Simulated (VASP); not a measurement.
Wanted: the native input for a VASP 6.6.1 run.

```yaml
Task: single point
Functional: r2SCAN
Potentials_or_basis: VASP PAW PBE potentials, release 64 (Ba_sv)
Cutoff: 550 eV
k_mesh: 11 × 11 × 11
Occupations: fermi-dirac, width 0.1 eV
Spin: no spin polarisation
Dipole_correction: no
Further_INCAR_settings: ALGO = Normal; EDIFF = 1e-06; NBANDS = 11
```

Ba:

```xyz
1
Lattice="0.0000 3.2247 3.2247 3.2247 0.0000 3.2247 3.2247 3.2247 0.0000" Properties=species:S:1:pos:R:3 pbc="T T T"
Ba    0.0000    0.0000    0.0000
```

This isn't the form of Ba at room conditions, which is bcc.

The input as run:

POSCAR

```
Ba
1.0
    0.0000000000      3.2246620491      3.2246620491
    3.2246620491      0.0000000000      3.2246620491
    3.2246620491      3.2246620491      0.0000000000
Ba
1
Direct
    0.0000000000      0.0000000000      0.0000000000
```

INCAR.step1

```
SYSTEM = Ba
PREC = Accurate
ENCUT = 550
ISMEAR = -1
SIGMA = 0.1
LREAL = .FALSE.
LASPH = .TRUE.
NELM = 120
NBANDS = 11
GGA = PE
ALGO = Normal
EDIFF = 1E-5
LWAVE = .TRUE.
LCHARG = .FALSE.
GGA_COMPAT = .FALSE.
```

INCAR.step2

```
SYSTEM = Ba
PREC = Accurate
ENCUT = 550
EDIFF = 1E-6
ISMEAR = -1
SIGMA = 0.1
LREAL = .FALSE.
LASPH = .TRUE.
NELM = 120
ALGO = Normal
ISIF = 2
LWAVE = .FALSE.
LCHARG = .FALSE.
METAGGA = R2SCAN
LMIXTAU = .TRUE.
NBANDS = 11
ISTART = 1
GGA_COMPAT = .FALSE.
```

KPOINTS

```
regular mesh
0
G
  11 11 11
  0 0 0
```

Potentials or basis: VASP PAW PBE potentials, release 64 (Ba_sv).

Run with:

```bash
$ cat potpaw_PBE.64/Ba_sv/POTCAR > POTCAR
$ cp INCAR.step1 INCAR
$ mpirun -np 1 vasp_std > vasp.out
$ cp INCAR.step2 INCAR
$ mpirun -np 1 vasp_std > vasp.out
```

Results of the run:

```
Pressure               : 0.1 GPa
Band gap on the k mesh : zero (bands 5 and 6 overlap by 0.06 eV)
```

Caveat: the PAW data sets were made with another functional, which shifts forces and pressure a little; spin-orbit coupling is left out, which moves the levels of the heavy elements.

Wall time 110 s on 1 thread of Intel Xeon 8481C (shared host), peak memory 0.23 GiB.
